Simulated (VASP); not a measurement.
Input of a VASP 6.6.1 run:

File INCAR:

```
SYSTEM = Ni
  ALGO = Normal
  EDIFF = 1E-7
  ENCUT = 520
  GGA = PE
  ISIF = 2
  ISMEAR = -1
  LASPH = .True.
  LCHARG = .False.
  LREAL = .False.
  LWAVE = .False.
  NBANDS = 22
  NELM = 100
  PREC = Accurate
  SIGMA = 0.1
```

File KPOINTS:

```
k-points
0
Gamma
  12 12 17
  0 0 0
```

Contents of POSCAR:

```
Ni
1.0
    3.9398876564      0.0000000000      0.0000000000
   -1.9699438282      3.4120427985      0.0000000000
    0.0000000000      0.0000000000      2.3702768120
Ni
3
Direct
    0.0000000000      1.0000000000      1.0000000000
    0.3333333333      0.6666666667      0.5000000000
    0.6666666667      0.3333333333      0.5000000000
```

Potentials or basis: VASP PAW PBE potentials, release 64 (Ni).

Run with:

```bash
$ cat potpaw_PBE.64/Ni/POTCAR > POTCAR
$ mpirun -np 1 vasp_std > vasp.out
```

(1) Predict the band gap on the k mesh.

(2) What does it give for the pressure?

## Answers

(1) zero (bands 15 and 16 overlap by 0.61 eV).

(2) 8.5 GPa.

Caveat: the cell stands under pressure; the run has no spin polarisation.

Cost: the PBE single point behind this (3 atoms in its input) needed 48 s on one MPI rank of AMD EPYC 9R45 (Zen 5). The host was shared with other jobs.
